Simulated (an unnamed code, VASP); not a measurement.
Two plane-wave programs on HPb8

```
CELL_PARAMETERS angstrom
7.40777 0.00000 0.00000
-3.70389 6.41532 0.00000
0.00000 0.00000 5.48753
ATOMIC_POSITIONS crystal
Pb 0.16817 0.33634 0.25096
Pb 0.16817 0.83183 0.25096
Pb 0.66667 0.33333 0.23757
Pb 0.66366 0.83183 0.25096
Pb 0.33634 0.16817 0.74904
Pb 0.33333 0.66667 0.76243
Pb 0.83183 0.16817 0.74904
Pb 0.83183 0.66366 0.74904
H 0.00000 0.00000 0.00000
```

Alike in both runs: functional PBE; k mesh 3 × 3 × 4; occupations gaussian, width 0.1 eV; no spin polarisation.

The unnamed code relaxed the structure, and its values are those at the end. VASP's run is a single point on that final structure, the one shown.

```csv
,VASP,unnamed code
version,VASP 6.6.1,unnamed code
potentials or method,"VASP PAW PBE potentials, release 64 (Pb_d, H)","scalar-relativistic, plane waves, PAW"
plane-wave cutoff (eV),520,420
valence electrons in the cell,113,113
```

|  | VASP | unnamed code | unnamed code less VASP |
| --- | --- | --- | --- |
| gap on the k mesh at the Fermi level (eV) | none | none | - |
| pressure (GPa) | -0.1 | 0.0 | +0.07 |
| rms of the force components (eV/Å) | 0.011 | 0.011 | 0.0000 |

A gap of «none» marks a metal or a gap that the smearing closes.

Spin-orbit coupling is off throughout.

How long it took:

- unnamed code: 28 s of wall time on 2 threads of an Intel Xeon Platinum 8581C (Emerald Rapids), started by `dft run input.yaml --threads 2 --pin off --max-ram 5120MiB --backend cpu --events-out ev --progress --plain --runs-dir out`.

Each time is that of a single run on a shared host, so it is rough. The unnamed code's time covers its whole relaxation, of 7 steps. The unnamed code was a development build.
